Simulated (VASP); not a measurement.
Set up this calculation in VASP 6.6.1, as the native input.

| Item | Value |
| --- | --- |
| Task | relaxation of cell and atoms |
| Functional | PBEsol |
| Potentials or basis | VASP PAW PBE potentials, release 64 (K_sv, Se, Y_sv) |
| Cutoff | 600 eV |
| k mesh | 6 × 6 × 4 |
| Occupations | fermi-dirac, width 0.03 eV |
| Spin | no spin polarisation |
| Dipole correction | no |
| Further INCAR settings | ALGO = Normal; EDIFF = 1e-07; IBRION = 2; EDIFFG = -0.01; NSW = 100; ISIF = 3 |

The structure of KYSe2 lies in POSCAR:

```
KYSe2
1.0
    4.5809361276      0.0000000000      0.0000000000
    0.0000000000      4.5809361276      0.0000000000
    0.0000000000      0.0000000000      6.4784220000
K Se Y
1 2 1
Direct
    0.0000000000      0.0000000000      0.0000000000
    0.0000000000      0.0000000000      0.5000000000
    0.5000000000      0.5000000000      0.0000000000
    0.5000000000      0.5000000000      0.5000000000
```

These files were run (other wordings do the same):

INCAR

```
SYSTEM = KYSe2
ALGO     = Normal         ! electronic algorithm
EDIFF    = 1E-7           ! SCF threshold, eV
EDIFFG   = -0.01          ! ionic threshold
ENCUT    = 600            ! plane-wave cutoff, eV
GGA      = PS             ! functional
IBRION   = 2              ! ionic algorithm
ISIF     = 3              ! what is computed and relaxed
ISMEAR   = -1             ! smearing method
LASPH    = .True.         ! aspherical terms in the spheres
LCHARG   = .False.        ! write CHGCAR
LREAL    = .False.        ! projectors in reciprocal space
LWAVE    = .False.        ! write WAVECAR
NELM     = 80             ! most SCF steps
NSW      = 100            ! ionic steps
PREC     = Accurate       ! precision mode
SIGMA    = 0.03           ! smearing width, eV
```

KPOINTS

```
k-points
0
Gamma
  6 6 4
  0 0 0
```

Potentials or basis: VASP PAW PBE potentials, release 64 (K_sv, Se, Y_sv).

Command:

```sh
$ cat potpaw_PBE.64/K_sv/POTCAR potpaw_PBE.64/Se/POTCAR potpaw_PBE.64/Y_sv/POTCAR > POTCAR
$ mpirun -np 1 vasp_std > vasp.out
```

Results of the run:

```yaml
Relaxed_volume: 26.47 Å³/atom
Relaxed_cell: a = 4.266 Å, b = 4.266 Å, c = 5.817 Å, α = 90.00°, β = 90.00°, γ = 90.00°
Space_group_after_relaxing_to_0.1_Å: P4/mmm (No. 123)
Energy_gained_by_relaxing: 243.6 meV/atom
Ionic_steps: 7
Pressure_after_relaxing: 0.0 GPa
Band_gap_on_the_k_mesh: 0.06 eV
```

Caveat: the volume moved by over 15 % at a fixed basis, so the end points are rough; semilocal functionals underestimate gaps, and a narrow one can read as zero; the PAW data sets were made with another functional, which shifts forces and pressure a little.

Run time: 15 min on 1 thread of Intel(R) Xeon(R) Platinum 8375C CPU @ 2.90GHz (Ice Lake) (shared host), peak memory 0.4 GiB.
